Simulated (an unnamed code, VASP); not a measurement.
## One calculation of HgTe, two programs

File INCAR:

```
SYSTEM = HgTe
PREC = Accurate ; ENCUT = 600
EDIFF = 1E-6 ; ISMEAR = 0
SIGMA = 0.02 ; LREAL = .False.
LASPH = .True. ; NELM = 80
ALGO = Normal ; ISIF = 3
LWAVE = .False. ; LCHARG = .False.
GGA = PE ; IBRION = 2
NSW = 80 ; EDIFFG = -0.01
```

File KPOINTS:

```
regular mesh
0
Gamma
  3 3 2
  0 0 0
```

Contents of POSCAR:

```
HgTe
1.0
    4.6554375016      0.0000000000      0.0000000000
   -2.3277187508      4.0317271421      0.0000000000
    0.0000000000      0.0000000000     10.4231886400
Hg Te
3 3
Direct
    0.3161415300      0.3161415300      0.0000000000
    0.0000000000      0.6838584700      0.6666666667
    0.6838584700      0.0000000000      0.3333333333
    0.4855709500      0.4855709500      0.5000000000
    0.0000000000      0.5144290500      0.1666666667
    0.5144290500      0.0000000000      0.8333333333
```

Input for the unnamed code:

```yaml
crystal:
  lattice:
    - [4.6554375016, 0.0, 0.0]
    - [-2.3277187508, 4.0317271421, 0.0]
    - [0.0, 0.0, 10.42318864]
  atoms:
    - { symbol: Hg, position: [0.31614153, 0.31614153, 0.0] }
    - { symbol: Hg, position: [0.0, 0.68385847, 0.6666666667] }
    - { symbol: Hg, position: [0.68385847, 0.0, 0.3333333333] }
    - { symbol: Te, position: [0.48557095, 0.48557095, 0.5] }
    - { symbol: Te, position: [0.0, 0.51442905, 0.1666666667] }
    - { symbol: Te, position: [0.51442905, 0.0, 0.8333333333] }
basis:
  ecutwfc: 420
kpoints:
  mp_grid: { grid: [3, 3, 2] }
hamiltonian:
  xc: pbe
scf:
  occupations: { method: gaussian, width: 0.02 }
output:
  forces: true
  stress: true
  eigenvalues: true
relax:
  adjacent_minimum: "off"
  f_tol: 0.01
  max_steps: 60
  cell: { stress_tol: 0.05 }
```

Alike in both runs: task relaxation of cell and atoms; functional PBE; k mesh 3 × 3 × 2; occupations gaussian, width 0.02 eV; no spin polarisation.

|  | VASP | unnamed code |
| --- | --- | --- |
| version | VASP 6.6.1 | unnamed code |
| potentials or method | VASP PAW PBE potentials, release 64 (Hg, Te), cutoff 600 eV | scalar-relativistic, plane waves, PAW |
| valence electrons in the cell | 54 | 108 |

The unnamed code gave:

- gap on the k mesh at the Fermi level, each at its own relaxed structure (eV): 0.92
- relaxed volume (Å³/atom): 35.48
- relaxed cell length with the largest relative difference (Å): 4.902

Estimate VASP's values.

gap on the k mesh at the Fermi level, each at its own relaxed structure (eV): 0.83; relaxed volume (Å³/atom): 35.13; relaxed cell length with the largest relative difference (Å): 4.872.

VASP's potentials hold 54 valence electrons a cell and the unnamed code's 108, so a difference there can come from the potentials and not from the codes.

The k mesh is coarse, so the values compare programs but aren't converged. Neither program's run includes spin-orbit coupling.

How long it took:

|  | unnamed code | VASP |
| --- | --- | --- |
| wall time | 42 s | not given |
| run on | 1 thread | 1 core |
| processor | AMD EPYC 7R43 (Zen 3) | Intel Xeon Platinum 8488C (Sapphire Rapids) |
| launch command | `dft run input.yaml --threads 1 --pin off --max-ram 2560MiB --backend cpu --events-out ev --progress --plain --runs-dir out` | `mpirun -np 1 vasp_std > vasp.out` |

Each time is that of a single run on a shared host, so it is rough. The unnamed code's time covers its whole relaxation, of 7 steps. The unnamed code was a development build. These times show the scale of the cost.
